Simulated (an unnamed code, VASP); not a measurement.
**Two plane-wave programs on NaPd**

Contents of INCAR:

```
PREC     = Accurate       # precision mode
ENCUT    = 600            # plane-wave cutoff, eV
EDIFF    = 1E-7           # SCF threshold, eV
ISMEAR   = 0              # smearing method
SIGMA    = 0.1            # smearing width, eV
LREAL    = F              # projectors in reciprocal space
LASPH    = T              # aspherical terms in the spheres
NELM     = 60             # most SCF steps
ALGO     = Fast           # electronic algorithm
ISIF     = 3              # what is computed and relaxed
LWAVE    = F              # write WAVECAR
LCHARG   = F              # write CHGCAR
GGA      = PE             # functional
IBRION   = 2              # ionic algorithm
NSW      = 100            # ionic steps
EDIFFG   = -0.01          # ionic threshold
```

File KPOINTS:

```
Automatic mesh
0
Gamma
  24 24 10
```

The input POSCAR:

```
NaPd
1.0
    2.8554216574      0.0000000000      0.0000000000
   -1.4277108287      2.4728676938      0.0000000000
    0.0000000000      0.0000000000      5.3622828945
Na Pd
1 1
Direct
    0.0000000000      0.0000000000      0.0000000000
    0.0000000000      0.0000000000      0.5000000000
```

Input for the unnamed code:

```yaml
crystal:
  lattice:
    - [2.8554216574, 0.0, 0.0]
    - [-1.4277108287, 2.4728676938, 0.0]
    - [0.0, 0.0, 5.3622828945]
  atoms:
    - { symbol: Na, position: [0.0, 0.0, 0.0] }
    - { symbol: Pd, position: [0.0, 0.0, 0.5] }
basis:
  ecutwfc: 420
kpoints:
  mp_grid: { grid: [24, 24, 10] }
hamiltonian:
  xc: pbe
scf:
  occupations: { method: gaussian, width: 0.1 }
output:
  forces: true
  stress: true
  eigenvalues: true
relax:
  adjacent_minimum: "off"
  f_tol: 0.01
  max_steps: 80
  cell: { stress_tol: 0.05 }
```

Alike in both runs: task relaxation of cell and atoms; functional PBE; k mesh 24 × 24 × 10; occupations gaussian, width 0.1 eV; no spin polarisation.

```csv
,VASP,unnamed code
version,VASP 6.6.1,unnamed code
potentials or method,"VASP PAW PBE potentials, release 64 (Na_pv, Pd)","scalar-relativistic, plane waves, PAW"
plane-wave cutoff (eV),600,420
valence electrons in the cell,17,27
```

The unnamed code gave:

| Property | Result |
| --- | --- |
| gap on the k mesh at the Fermi level, each at its own relaxed structure (eV) | none |
| relaxed volume (Å³/atom) | 18.97 |
| relaxed length of the cell vector where the two differ most in proportion (Å) | 2.859 |

Task: Which values does VASP return?

Result: gap on the k mesh at the Fermi level, each at its own relaxed structure (eV): none; relaxed volume (Å³/atom): 18.96; relaxed length of the cell vector where the two differ most in proportion (Å): 2.858.

A gap of «none» marks a metal or a gap that the smearing closes. VASP's potentials hold 17 valence electrons a cell and the unnamed code's 27, so a difference there can come from the potentials and not from the codes.

How long it took:

- unnamed code: 62 s of wall time on 1 thread of an Arm Neoverse N1, started by `dft run input.yaml --threads 1 --pin off --max-ram 2560MiB --backend cpu --events-out ev --progress --plain --runs-dir out`.

Each time is that of a single run on a shared host, so it is rough. The unnamed code's time covers its whole relaxation, of 3 steps. The unnamed code was a development build. These times show the scale of the cost.
